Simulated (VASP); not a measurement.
Na4N, 10 atoms in the cell. The typed cell holds 10 atoms: a = 4.925 Å, b = 5.427 Å, c = 9.792 Å, α = 85.56°, β = 84.60°, γ = 71.43°. 

```yaml
Program: VASP 6.6.1
Task: single point
Functional: PBE
Potentials_or_basis: VASP PAW PBE potentials, release 64 (Na_pv, N)
Cutoff: 520 eV
k_mesh: 4 × 4 × 2
Occupations: gaussian, width 0.1 eV
Spin: no spin polarisation
Dipole_correction: no
Further_INCAR_settings: ALGO = Normal; EDIFF = 1e-06; NBANDS = 44
```

Potentials or basis: VASP PAW PBE potentials, release 64 (Na_pv, N).

Launch:

```console
$ cat potpaw_PBE.64/Na_pv/POTCAR potpaw_PBE.64/N/POTCAR > POTCAR
$ mpirun -np 1 vasp_std > vasp.out
```

Hardware: 1 thread of Intel(R) Xeon(R) Platinum 8488C (Sapphire Rapids), on a shared host.

Q: Estimate the wall time of this run.

A: It took 5 min on 1 thread of Intel(R) Xeon(R) Platinum 8488C (Sapphire Rapids) (shared host), peak memory 0.4 GiB. Counts: scf iterations 18, k points 20.
